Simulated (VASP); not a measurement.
# B5W2 (R-3m) in VASP: single point with PBEsol

Aim: the single point of B5W2 with PBEsol.

All numbers are computed with VASP 6.6.1; they aren't measurements. Logs are shortened: lines on timing, memory, paths and dates and some standing lists are left out, and cuts for length are marked.

### 1 The cell of the first run

Symmetry: R-3m, No. 166, trigonal system. Conventional cell: a = 3.079 Å, b = 3.079 Å, c = 21.198 Å, α = 90.00°, β = 90.00°, γ = 120.00°. Within 2.4 Å of B (site symmetry 3m) lie 6 B at 1.82 to 1.95 Å and 4 W at 2.31 to 2.33 Å. B (site symmetry 3m) has 3 B at 1.78 Å and 6 W at 2.38 to 2.44 Å within 2.5 Å. Within 2.4 Å of B (site symmetry -3m) lie 6 B at 1.82 Å. W (site symmetry 3m) has 13 B at 2.31 to 2.61 Å and 6 W at 3.08 Å within 3.1 Å.

### 2 Single point, PBEsol

The input, INCAR:

```
SYSTEM = B5W2
PREC = Accurate
ENCUT = 520
EDIFF = 1E-6
ISMEAR = 0
SIGMA = 0.15
LREAL = .FALSE.
LASPH = .TRUE.
NELM = 60
ALGO = Normal
ISIF = 2
LWAVE = .FALSE.
LCHARG = .FALSE.
GGA = PS
ISYM = 0
NBANDS = 56
KPAR = 2
```

The input, KPOINTS:

```
Automatic mesh
0
G
  14 14 3
  0 0 0
```

The input, POSCAR:

```
B5W2
1.0
   -1.5393865772     -2.6662957642      0.0000000000
    1.5393865772     -2.6662957642      0.0000000000
    0.0000000000      1.7775305094     14.1322772510
B W
10 4
Direct
    0.0926929298      0.0926929298      0.2780787894
    0.5926929298      0.5926929298      0.7780787894
    0.4073070702      0.4073070702      0.2219212106
    0.9073070702      0.9073070702      0.7219212106
    0.1655253368      0.1655253368      0.4965760105
    0.6655253368      0.6655253368      0.9965760105
    0.3344746632      0.3344746632      0.0034239895
    0.8344746632      0.8344746632      0.5034239895
    0.2500000000      0.2500000000      0.7500000000
    0.7500000000      0.7500000000      0.2500000000
    0.0382969479      0.0382969479      0.1148908438
    0.5382969479      0.5382969479      0.6148908438
    0.4617030521      0.4617030521      0.3851091562
    0.9617030521      0.9617030521      0.8851091562
```

Potentials or basis: VASP PAW PBE potentials, release 64 (B, W_sv).

On the command line:

```bash
> cat potpaw_PBE.64/B/POTCAR potpaw_PBE.64/W_sv/POTCAR > POTCAR
> mpirun -np 2 vasp_std > vasp.out
```

OUTCAR:

```text
SYSTEM = B5W2
   PREC = Accurate
   ENCUT = 520
   EDIFF = 1E-6
   ISMEAR = 0
   LREAL = .FALSE.
   LASPH = .TRUE.
   NELM = 60
   ISIF = 2
   GGA = PS
   ISYM = 0

 ion  position               nearest neighbor table
   1  0.093  0.093  0.278-  10 1.82  10 1.82  10 1.82   3 1.95   3 1.95   3 1.95  11 2.31  13 2.33
                            13 2.33  13 2.33
   2  0.593  0.593  0.778-   9 1.82   9 1.82   9 1.82   4 1.95   4 1.95   4 1.95  12 2.31  14 2.33
                            14 2.33  14 2.33
   3  0.407  0.407  0.222-  10 1.82  10 1.82  10 1.82   1 1.95   1 1.95   1 1.95  13 2.31  11 2.33
                            11 2.33  11 2.33
   4  0.907  0.907  0.722-   9 1.82   9 1.82   9 1.82   2 1.95   2 1.95   2 1.95  14 2.31  12 2.33
                            12 2.33  12 2.33
   5  0.166  0.166  0.497-   8 1.78   8 1.78   8 1.78  13 2.38  13 2.38  13 2.38  12 2.44  12 2.44
                            12 2.44
   6  0.666  0.666  0.997-   7 1.78   7 1.78   7 1.78  14 2.38  14 2.38  14 2.38  11 2.44  11 2.44
                            11 2.44
   7  0.334  0.334  0.003-   6 1.78   6 1.78   6 1.78  11 2.38  11 2.38  11 2.38  14 2.44  14 2.44
                            14 2.44
   8  0.834  0.834  0.503-   5 1.78   5 1.78   5 1.78  12 2.38  12 2.38  12 2.38  13 2.44  13 2.44
                            13 2.44
   9  0.250  0.250  0.750-   4 1.82   4 1.82   2 1.82   2 1.82   2 1.82   4 1.82  12 2.61  14 2.61
                            14 2.61  12 2.61  14 2.61  12 2.61
  10  0.750  0.750  0.250-   3 1.82   3 1.82   1 1.82   1 1.82   1 1.82   3 1.82  11 2.61  13 2.61
                            13 2.61  11 2.61  13 2.61  11 2.61
  11  0.038  0.038  0.115-   1 2.31   3 2.33   3 2.33   3 2.33   7 2.38   7 2.38   7 2.38   6 2.44
                             6 2.44   6 2.44  10 2.61  10 2.61  10 2.61  14 3.25
  12  0.538  0.538  0.615-   2 2.31   4 2.33   4 2.33   4 2.33   8 2.38   8 2.38   8 2.38   5 2.44
                             5 2.44   5 2.44   9 2.61   9 2.61   9 2.61  13 3.25
  13  0.462  0.462  0.385-   3 2.31   1 2.33   1 2.33   1 2.33   5 2.38   5 2.38   5 2.38   8 2.44
                             8 2.44   8 2.44  10 2.61  10 2.61  10 2.61  12 3.25
  14  0.962  0.962  0.885-   4 2.31   2 2.33   2 2.33   2 2.33   6 2.38   6 2.38   6 2.38   7 2.44
                             7 2.44   7 2.44   9 2.61   9 2.61   9 2.61  11 3.25

IMPORTANT INFORMATION: All symmetrisations will be switched off!
NOSYMM: (Re-)initialisation of all symmetry stuff for point group C_1.

----------------------------------------------------------------------------------------

                                     Primitive cell

  volume of cell :     116.0107

  direct lattice vectors                    reciprocal lattice vectors
    -1.539386577 -2.666295764  0.000000000    -0.324804703 -0.187526083  0.023586668
     1.539386577 -2.666295764  0.000000000     0.324804703 -0.187526083  0.023586668
     0.000000000  1.777530509 14.132277251     0.000000000  0.000000000  0.070760004

  length of vectors
     3.078773154  3.078773154 14.243625768     0.375793105  0.375793105  0.070760004

  position of ions in fractional coordinates (direct lattice)
     0.092692930  0.092692930  0.278078789
     0.592692930  0.592692930  0.778078789
     0.407307070  0.407307070  0.221921211
     0.907307070  0.907307070  0.721921211
     0.165525337  0.165525337  0.496576011
     0.665525337  0.665525337  0.996576010
     0.334474663  0.334474663  0.003423989
     0.834474663  0.834474663  0.503423989
     0.250000000  0.250000000  0.750000000
     0.750000000  0.750000000  0.250000000
     0.038296948  0.038296948  0.114890844
     0.538296948  0.538296948  0.614890844
     0.461703052  0.461703052  0.385109156
     0.961703052  0.961703052  0.885109156

  ion indices of the primitive-cell ions
   primitive index   ion index
                 1           1
                 2           2
                 3           3
                 4           4
                 5           5
                 6           6
                 7           7
                 8           8
                 9           9
                10          10
                11          11
                12          12
                13          13
                14          14

----------------------------------------------------------------------------------------

 KPOINTS: Automatic mesh

Automatic generation of k-mesh.
 Grid dimensions read from file:
[... 33 lines left out ...]

 WARNING: IBZKPT: internal override: KBLOWUP is changed to .FALSE.
      ... skipping the blow-up phase ...

 Subroutine IBZKPT returns following result:
 ===========================================

 Found    296 irreducible k-points:

 Following reciprocal coordinates:
            Coordinates               Weight
  0.000000  0.000000  0.000000      1.000000
  0.071429 -0.000000  0.000000      2.000000
  0.142857  0.000000  0.000000      2.000000
  0.214286  0.000000  0.000000      2.000000
  0.285714  0.000000  0.000000      2.000000
  0.357143  0.000000  0.000000      2.000000
[... 16 lines left out ...]
  0.000000  0.142857  0.000000      2.000000
  0.071429  0.142857  0.000000      2.000000
 [... further k-points ...]
   k-points           NKPTS =    296   k-points in BZ     NKDIM =    296   number of bands    NBANDS=     56
   number of dos      NEDOS =    301   number of ions     NIONS =     14
   total plane-waves  NPLWV =  62208
   dimension x,y,z NGX =    24 NGY =   24 NGZ =  108
   dimension x,y,z NGXF=    48 NGYF=   48 NGZF=  216
   ions per type =              10   4
   NGX,Y,Z   is equivalent  to a cutoff of  12.96, 12.96, 12.61 a.u.
   NGXF,Y,Z  is equivalent  to a cutoff of  25.92, 25.92, 25.21 a.u.
 SYSTEM =  B5W2
   PREC   = accura    normal or accurate (medium, high low for compatibility)
   ISTART =      0    job   : 0-new  1-cont  2-samecut
   ICHARG =      2    charge: 1-file 2-atom 10-const
   ISPIN  =      1    spin polarized calculation?
   LNONCOLLINEAR =      F non collinear calculations
   LSORBIT =      F    spin-orbit coupling
   LASPH  =      T    aspherical Exc in radial PAW
   ENCUT  =  520.0 eV  38.22 Ry    6.18 a.u.   5.72  5.72 26.48*2*pi/ulx,y,z
   NELM   =     60;   NELMIN=  2; NELMDL= -5     # of ELM steps
   EDIFF  = 0.1E-05   stopping-criterion for ELM
   LREAL  =      F    real-space projection
   EDIFFG = 0.1E-04   stopping-criterion for IOM
   NSW    =      0    number of steps for IOM
   IBRION =     -1    ionic relax: 0-MD 1-quasi-New 2-CG
   NFREE  =      0    steps in history (QN), initial steepest desc. (CG)
   ISIF   =      2    stress and relaxation
   ISYM   =      0    0-nonsym 1-usesym 2-fastsym
   POTIM  = 0.5000    time-step for ionic-motion
   TEBEG  =    0.0;   TEEND  =   0.0 temperature during run
   PSTRESS=    0.0 pullay stress
   NELECT =      86.0000    total number of electrons
   NUPDOWN=      -1.0000    fix difference up-down
   EMIN   =  10.00;   EMAX   =-10.00  energy-range for DOS
   EFERMI =   0.00;   METHOD = LEGACY
   ISMEAR =     0;   SIGMA  =   0.15  broadening in eV -4-tet -1-fermi 0-gaus
   EFERMI_NEDOS =   21; number of points for ismear=-14 and -15
   IALGO  =     38    algorithm
   IMIX   =      4    mixing-type and parameters
     AMIX     =   0.40;   BMIX     =  1.00
     AMIX_MAG =   1.60;   BMIX_MAG =  1.00
  volume/ion in A,a.u.               =       8.29        55.92
  Fermi-wavevector in a.u.,A,eV,Ry     =   1.481636  2.799887 29.868135  2.195246
  Thomas-Fermi vector in A             =   2.595522
   LORBIT       =      0    0 simple, 1 ext, 2 COOP (PROOUT), +10 PAW based schemes
   GGA     = PS    functional components
   LHFCALC =     F    Hartree Fock is set to
   AEXX    =    0.0000 exact exchange contribution
   IVDW    =     0    specifies the selected vdW correction
   LEPSILON=     F    determine dielectric tensor
   LRPA    =     F    only Hartree local field effects (RPA)
 non-spin polarized calculation
 Gauss-broadening in eV      SIGMA  =   0.15
  energy-cutoff  :      520.00
  volume of cell :      116.01
 maximum number of plane-waves:      3144
   NGX = 11   NGY = 11   NGZ = 53

 number of electron      86.0000007 magnetization

 Free energy of the ion-electron system (eV)
  ---------------------------------------------------
  ext. energy  EPLUGINS =         0.00000000
  ---------------------------------------------------
  free energy    TOTEN  =      -122.86331216 eV

  energy without entropy =     -122.81629863  energy(sigma->0) =     -122.83980540

 E-fermi :  12.1459     XC(G=0): -13.6265

 val. band max:       12.1424403757   @ k =   0.5000   0.4286   0.3333
 cond. band min:      12.1463749485   @ k =   0.2857  -0.2857   0.3333
 fundamental gap:      0.0039345728
 Fermi energy:        12.1459194946

 k-point     1 :       0.0000    0.0000    0.0000
  band No.  band energies     occupation
      1     -62.8447      2.00000
      2     -62.8446      2.00000
      3     -62.8412      2.00000
      4     -62.8411      2.00000
      5     -27.3860      2.00000
      6     -27.3645      2.00000
[... 1381 lines left out ...]
     54      14.6208      0.00000
     55      14.6606      0.00000

 [... further k-points ...]

 [bands above 55 left out]

------------------------ aborting loop because EDIFF is reached ----------------------------------------

  FORCE on cell =-STRESS in cart. coord.  units (eV):
  Direction    XX          YY          ZZ          XY          YZ          ZX
  --------------------------------------------------------------------------------------
  -------------------------------------------------------------------------------------
  Total        0.5510515      0.5822774      0.5394697      0.0000000      0.0408219     -0.0000052
  in kB        7.6103497      8.0415981      7.4503982      0.0000004      0.5637752     -0.0000722
  external PRESSURE =       7.7007820 kB  Pullay stress =       0.0000000 kB

 VOLUME and BASIS-vectors are now :
 -----------------------------------------------------------------------------
  energy-cutoff  :      520.00
  volume of cell :      116.01
      direct lattice vectors                 reciprocal lattice vectors
    -1.539386577 -2.666295764  0.000000000    -0.324804703 -0.187526083  0.023586668
     1.539386577 -2.666295764  0.000000000     0.324804703 -0.187526083  0.023586668
     0.000000000  1.777530509 14.132277251     0.000000000  0.000000000  0.070760004

 POSITION                                       TOTAL-FORCE (eV/Angst)
 -----------------------------------------------------------------------------------
      0.00000     -0.00000      3.92989        -0.000000     -0.001244     -0.013898
      0.00000     -1.77753     10.99603        -0.000000     -0.001244     -0.013886
      0.00000     -1.77753      3.13625        -0.000000      0.001243      0.013898
      0.00000     -3.55506     10.20239         0.000001      0.001244      0.013904
      0.00000      0.00000      7.01775         0.000000      0.001694     -0.001794
      0.00000     -1.77753     14.08389         0.000000      0.001694     -0.001767
      0.00000     -1.77753      0.04839        -0.000001     -0.001693      0.001722
      0.00000     -3.55506      7.11453        -0.000000     -0.001693      0.001706
      0.00000     -0.00000     10.59921        -0.000001     -0.000000      0.000001
      0.00000     -3.55506      3.53307        -0.000000      0.000001     -0.000003
      0.00000      0.00000      1.62367        -0.000001     -0.000354     -0.009236
      0.00000     -1.77753      8.68981         0.000001     -0.000354     -0.009343
      0.00000     -1.77753      5.44247         0.000001      0.000354      0.009323
      0.00000     -3.55506     12.50861        -0.000000      0.000353      0.009373
 -----------------------------------------------------------------------------------
    total drift:                               -0.000000     -0.000002      0.000281

  FREE ENERGIE OF THE ION-ELECTRON SYSTEM (eV)
  ---------------------------------------------------
  free  energy   TOTEN  =      -122.8633121625 eV

  energy  without entropy=     -122.8162986293  energy(sigma->0) =     -122.83980540
```

Wall time 10 min (2 MPI ranks of AMD EPYC 9R45 (Zen 5), shared host); peak memory 1.2 GiB.

What came out:

```yaml
Free_energy: -122.8633 eV
Pressure: 0.8 GPa
Largest_force: 0.014 eV/Å
Band_gap_on_the_k_mesh: zero (bands 43 and 44 overlap by 3.37 eV)
```

Forces in eV/Å, atoms in the order of the input:
```
B    0.000 -0.001 -0.014
B    0.000 -0.001 -0.014
B    0.000  0.001  0.014
B    0.000  0.001  0.014
B    0.000  0.002 -0.002
B    0.000  0.002 -0.002
B    0.000 -0.002  0.002
B    0.000 -0.002  0.002
B    0.000  0.000  0.000
B    0.000  0.000  0.000
W    0.000  0.000 -0.009
W    0.000  0.000 -0.009
W    0.000  0.000  0.009
W    0.000  0.000  0.009
```

Caveat: the PAW data sets were made with another functional, which shifts forces and pressure a little; spin-orbit coupling is left out, which moves the levels of the heavy elements.
